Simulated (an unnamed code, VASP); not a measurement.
NiO in VASP and in the unnamed code

Contents of POSCAR:

```
NiO
1.0
    2.0105265571      2.0105265571      0.0000000000
   -2.0105265571      2.0105265571      0.0000000000
    0.0000000000      0.0000000000      4.3139568851
Ni O
2 2
Direct
    0.0000000000      0.0000000000      0.0000000000
    0.5000000000      0.5000000000      0.5000000000
    0.5000000000      0.5000000000      0.0000000000
    0.0000000000      0.0000000000      0.5000000000
```

Contents of INCAR.step1:

```
PREC = Accurate
ENCUT = 520
ISMEAR = 0
SIGMA = 0.02
LREAL = False
LASPH = True
NELM = 150
ISPIN = 2
MAGMOM = 1.81 1.81 0.32 0.32
LMAXMIX = 4
NBANDS = 28
GGA = PE
ALGO = Normal
EDIFF = 1E-4
LWAVE = True
LCHARG = False
```

The input INCAR.step2:

```
PREC = Accurate
ENCUT = 520
EDIFF = 1E-6
ISMEAR = 0
SIGMA = 0.02
LREAL = False
LASPH = True
NELM = 150
ALGO = Normal
ISIF = 2
LWAVE = False
LCHARG = False
ISPIN = 2
MAGMOM = 1.81 1.81 0.32 0.32
LORBIT = 11
LMAXMIX = 4
METAGGA = R2SCAN
LMIXTAU = True
NBANDS = 28
ISTART = 1
```

KPOINTS

```
Automatic mesh
0
Gamma
  10 10 8
```

Input for the unnamed code:

```yaml
crystal:
  lattice:
    - [2.0105265571, 2.0105265571, 0.0]
    - [-2.0105265571, 2.0105265571, 0.0]
    - [0.0, 0.0, 4.3139568851]
  atoms:
    - { symbol: Ni, position: [0.0, 0.0, 0.0], spin: 1.81 }
    - { symbol: Ni, position: [0.5, 0.5, 0.5], spin: 1.81 }
    - { symbol: O, position: [0.5, 0.5, 0.0], spin: 0.32 }
    - { symbol: O, position: [0.0, 0.0, 0.5], spin: 0.32 }
basis:
  ecutwfc: 500
kpoints:
  mp_grid: { grid: [10, 10, 8] }
  band_path: { path: [VBM, CBM], npoints: 2 }
hamiltonian:
  xc: r2scan
scf:
  occupations: { method: gaussian, width: 0.02 }
output:
  forces: true
  stress: true
  eigenvalues: true
  populations: true
magnetization:
  spin_polarized: true
checkpoint:
  read: start.run
  write: ck
  compress: false
  write_wavefunctions: false
  write_every: 100000
```

Alike in both runs: task single point; functional r2SCAN; k mesh 10 × 10 × 8; occupations gaussian, width 0.02 eV; collinear spin.

|  | VASP | unnamed code |
| --- | --- | --- |
| version | VASP 6.6.1 | unnamed code |
| potentials or method | VASP PAW PBE potentials, release 64 (Ni, O) | scalar-relativistic, plane waves, PAW |
| plane-wave cutoff (eV) | 520 | 500 |
| valence electrons in the cell | 32 | 48 |

VASP gave:

| Property | Result |
| --- | --- |
| pressure (GPa) | 15.0 |
| traceless stress, the component that is largest in VASP (GPa) | -15.00 |
| net moment per atom (μB) | 1.00 |
| size of the moment on the site where the two differ most (μB) | 1.69 |

Estimate the unnamed code's values.

pressure (GPa): 14.9; traceless stress, the component that is largest in VASP (GPa): -14.93; net moment per atom (μB): 1.00; size of the moment on the site where the two differ most (μB): 1.65.

VASP's potentials were made for PBE, not for r2SCAN. Site moments also hang on the region over which each program counts them. The functional is the same, so the differences come from potentials, cutoffs and numerics. VASP's potentials hold 32 valence electrons a cell and the unnamed code's 48, so a difference there can come from the potentials and not from the codes. The unnamed code's warnings: stability check not made.

How long it took:

|  | VASP | unnamed code |
| --- | --- | --- |
| wall time | not given | 30 s |
| run on | 1 core | 1 thread |
| processor | Intel Xeon Platinum 8259CL (Skylake/Cascade Lake) | virtual AMD Turin (Zen 5) |
| launch command | `mpirun -np 1 vasp_std > vasp.out` | `dft run input.yaml --threads 1 --pin off --max-ram 2560MiB --backend cpu --events-out ev --progress --plain --runs-dir out` |

Each run was timed once on a shared host, so it is rough. A time includes anything else that the run computed. The unnamed code was a development build.
